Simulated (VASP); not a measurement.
# PaBr3 (Pm-3m) in VASP: further runs, part 2 of 2

VASP 6.6.1.

## (4) Single point, PBE+U, collinear spin

File INCAR:

```
SYSTEM = PaBr3
PREC = Accurate
ENCUT = 520
EDIFF = 1E-6
ISMEAR = 0
SIGMA = 0.05
LREAL = .FALSE.
LASPH = .TRUE.
NELM = 150
ALGO = Normal
ISIF = 2
LWAVE = .FALSE.
LCHARG = .FALSE.
ISPIN = 2
MAGMOM = 2 0 0 0
LORBIT = 11
LMAXMIX = 6
LDAU = .TRUE.
LDAUTYPE = 2
LDAUL = 3 -1
LDAUU = 3 0
LDAUJ = 0 0
LDAUPRINT = 1
GGA = PE
NBANDS = 29
```

File KPOINTS:

```
regular mesh
0
G
  2 2 2
  0 0 0
```

File POSCAR:

```
PaBr3
1.0
    6.2861373190      0.0000000000      0.0000000000
    0.0000000000      6.2861373190      0.0000000000
    0.0000000000      0.0000000000      6.2861373190
Pa Br
1 3
Direct
    0.0000000000      0.0000000000      0.0000000000
    0.5000000000      0.0000000000      0.0000000000
    0.0000000000      0.0000000000      0.5000000000
    0.0000000000      0.5000000000      0.0000000000
```

Potentials or basis: VASP PAW PBE potentials, release 64 (Pa, Br).

Started as:

```
cat potpaw_PBE.64/Pa/POTCAR potpaw_PBE.64/Br/POTCAR > POTCAR
mpirun -np 1 vasp_std > vasp.out
```

OUTCAR:

```text
SYSTEM = PaBr3
   PREC = Accurate
   ENCUT = 520
   EDIFF = 1E-6
   ISMEAR = 0
   LREAL = .FALSE.
   LASPH = .TRUE.
   NELM = 150
   ISIF = 2
   ISPIN = 2
   LORBIT = 11
   GGA = PE

 ion  position               nearest neighbor table
   1  0.000  0.000  0.000-   2 3.14   3 3.14   4 3.14   3 3.14   4 3.14   2 3.14
   2  0.500  0.000  0.000-   1 3.14   1 3.14
   3  0.000  0.000  0.500-   1 3.14   1 3.14
   4  0.000  0.500  0.000-   1 3.14   1 3.14

  LATTYP: Found a simple cubic cell.
 ALAT       =     6.2861373190

  Lattice vectors:

 A1 = (   6.2861373190,   0.0000000000,   0.0000000000)
 A2 = (   0.0000000000,   6.2861373190,   0.0000000000)
 A3 = (   0.0000000000,   0.0000000000,   6.2861373190)

Analysis of symmetry for initial positions (statically):
=====================================================================
[... 484 lines left out ...]

  FORCE on cell =-STRESS in cart. coord.  units (eV):
  Direction    XX          YY          ZZ          XY          YZ          ZX
  --------------------------------------------------------------------------------------
  -------------------------------------------------------------------------------------
  Total       -4.6157840     -4.6157840     -4.6157840     -0.0000000     -0.0000000      0.0000000
  in kB      -29.7717574    -29.7717574    -29.7717574     -0.0000000     -0.0000000      0.0000000
  external PRESSURE =     -29.7717574 kB  Pullay stress =       0.0000000 kB

 VOLUME and BASIS-vectors are now :
 -----------------------------------------------------------------------------
  energy-cutoff  :      520.00
  volume of cell :      248.40
      direct lattice vectors                 reciprocal lattice vectors
     6.286137319  0.000000000  0.000000000     0.159080203  0.000000000  0.000000000
     0.000000000  6.286137319  0.000000000     0.000000000  0.159080203  0.000000000
     0.000000000  0.000000000  6.286137319     0.000000000  0.000000000  0.159080203

 POSITION                                       TOTAL-FORCE (eV/Angst)
 -----------------------------------------------------------------------------------
      0.00000      0.00000      0.00000         0.000000      0.000000      0.000000
      3.14307      0.00000      0.00000         0.000000      0.000000      0.000000
      0.00000      0.00000      3.14307         0.000000      0.000000      0.000000
      0.00000      3.14307      0.00000         0.000000      0.000000      0.000000
 -----------------------------------------------------------------------------------
    total drift:                                0.000000      0.000000      0.000000

  FREE ENERGIE OF THE ION-ELECTRON SYSTEM (eV)
  ---------------------------------------------------
  free  energy   TOTEN  =       -16.9346690102 eV

  energy  without entropy=      -16.9205698160  energy(sigma->0) =      -16.92761941

 total charge

# of ion       s       p       d       f       tot
--------------------------------------------------
    1        2.058   5.770   0.370   2.023  10.221
    2        1.599   3.263   0.003   0.000   4.865
    3        1.599   3.263   0.003   0.000   4.865
    4        1.599   3.263   0.003   0.000   4.865
--------------------------------------------------
tot          6.855  15.560   0.379   2.023  24.817

 magnetization (x)

# of ion       s       p       d       f       tot
--------------------------------------------------
    1        0.014   0.025   0.024   1.922   1.984
    2       -0.001  -0.023   0.001   0.000  -0.023
    3       -0.001  -0.023   0.001   0.000  -0.023
    4       -0.001  -0.023   0.001   0.000  -0.023
--------------------------------------------------
tot          0.010  -0.044   0.028   1.922   1.916
```

OSZICAR:

```text
N       E                     dE             d eps       ncg     rms          rms(c)
DAV:   1     0.322630771706E+03    0.32263E+03   -0.11866E+04   464   0.943E+02
DAV:   2     0.392948995380E+02   -0.28334E+03   -0.26781E+03   599   0.214E+02
DAV:   3    -0.129615002770E+02   -0.52256E+02   -0.49637E+02   616   0.992E+01
DAV:   4    -0.160508896704E+02   -0.30894E+01   -0.30735E+01   668   0.260E+01
DAV:   5    -0.161167336381E+02   -0.65844E-01   -0.65782E-01   721   0.353E+00    0.177E+01
DAV:   6    -0.161196844644E+02   -0.29508E-02   -0.41392E+00   560   0.725E+00    0.101E+01
DAV:   7    -0.164106523397E+02   -0.29097E+00   -0.19581E+00   663   0.761E+00    0.519E+00
DAV:   8    -0.169076871240E+02   -0.49703E+00   -0.41688E-01   619   0.390E+00    0.148E+00
DAV:   9    -0.169344628283E+02   -0.26776E-01   -0.85549E-02   684   0.141E+00    0.753E-01
DAV:  10    -0.169324373278E+02    0.20255E-02   -0.13558E-02   723   0.647E-01    0.261E-01
DAV:  11    -0.169340944437E+02   -0.16571E-02   -0.20569E-03   670   0.261E-01    0.953E-02
DAV:  12    -0.169344603814E+02   -0.36594E-03   -0.20707E-04   652   0.910E-02    0.545E-02
DAV:  13    -0.169346324734E+02   -0.17209E-03   -0.12666E-04   516   0.653E-02    0.234E-02
DAV:  14    -0.169346659505E+02   -0.33477E-04   -0.32715E-05   584   0.305E-02    0.941E-03
DAV:  15    -0.169346692598E+02   -0.33093E-05   -0.62013E-06   732   0.141E-02    0.571E-03
DAV:  16    -0.169346690102E+02    0.24956E-06   -0.57951E-07   426   0.565E-03
   1 F= -.16934669E+02 E0= -.16927619E+02  d E =-.140992E-01  mag=     2.0000
```

stdout:

```text
POSCAR found type information on POSCAR PaBr
 POSCAR found :  2 types and       4 ions
 scaLAPACK will be used
 LDA part: xc-table for (Slater+PW92), standard interpolation
 POSCAR, INCAR and KPOINTS ok, starting setup
 FFT: planning ... GRIDC
 FFT: planning ... GRID_SOFT
 FFT: planning ... GRID
 WAVECAR not read
 entering main loop
```

It took 43 s on 1 thread of Intel Xeon 6975P-C (Granite Rapids), shared host; peak memory 0.41 GiB.

Results:

* Free energy: -16.9347 eV
* Pressure: -3.0 GPa
* Band gap on the k mesh: zero (filled and empty bands overlap)
* Net moment: 2.00 μB per cell
* Site moments: Pa +1.98; Br -0.02 μB
* Valence electrons inside the program's atomic spheres: Pa 10.22; Br 4.87

Levels at points of the mesh, in eV from the Fermi level:
Spin up:
```tsv
k point	band 15	band 16	band 17	band 18	band 19	band 20	band 21	band 22
(0.00, 0.00, 0.00)	-2.99	-2.99	0.08	0.08	0.08	0.79	0.79	0.79
(0.50, 0.00, 0.00)	-2.99	-2.99	-0.03	-0.03	0.08	0.81	1.33	1.64
(0.50, 0.50, 0.00)	-3.10	-2.59	-0.12	-0.04	-0.04	1.56	1.66	1.66
(0.50, 0.50, 0.50)	-2.59	-2.59	-0.13	-0.13	-0.13	2.10	2.10	2.10
```
Spin down:
| k point | band 13 | band 14 | band 15 | band 16 | band 17 | band 18 | band 19 | band 20 |
| --- | --- | --- | --- | --- | --- | --- | --- | --- |
| (0.00, 0.00, 0.00) | -3.01 | -2.95 | -2.95 | -2.95 | 1.25 | 1.25 | 1.25 | 1.34 |
| (0.50, 0.00, 0.00) | -3.19 | -2.99 | -2.98 | -2.98 | 1.27 | 1.72 | 2.09 | 2.10 |
| (0.50, 0.50, 0.00) | -3.18 | -3.09 | -3.09 | -2.61 | 1.96 | 2.13 | 2.13 | 2.84 |
| (0.50, 0.50, 0.50) | -3.68 | -2.61 | -2.61 | -2.61 | 2.76 | 2.76 | 2.76 | 2.87 |

Eigenvalues of the final occupation matrices:
```
    site  spin  trace                         eigenvalues
site 1 f     1   1.98  0.00 0.02 0.02 0.02 0.64 0.64 0.64
site 1 f     2   0.05  0.00 0.00 0.00 0.00 0.01 0.01 0.01
```

Caveat: the k points lie up to 0.50 Å⁻¹ apart; spin-orbit coupling is left out, which moves the levels of the heavy elements.

## (5) The runs side by side

| cell | k mesh | gap on the mesh (eV) | pressure (GPa) | moment (μB) |
| --- | --- | --- | --- | --- |
| a = 6.286 Å, 4 atoms | 4 × 4 × 4 | none | -3.2 | 2.00 |
| a = 5.911 Å, 4 atoms | 4 × 4 × 4 | none | -0.6 | 2.00 |
| a = 6.286 Å, 4 atoms | 2 × 2 × 2 | none | -3.0 | 2.00 |

Alike in all rows: task single point; level PBE+U; potentials or basis VASP PAW PBE potentials, release 64 (Pa, Br); spin collinear; Pa f U = 3.0 eV; cutoff (eV) 520; smearing gaussian 0.05 eV.

Caveats: some runs use coarse meshes; spin-orbit coupling is left out, which moves the levels of the heavy elements; the cell stands under tension (at least some runs).

Absolute energies hang on the potentials; compare differences alone.
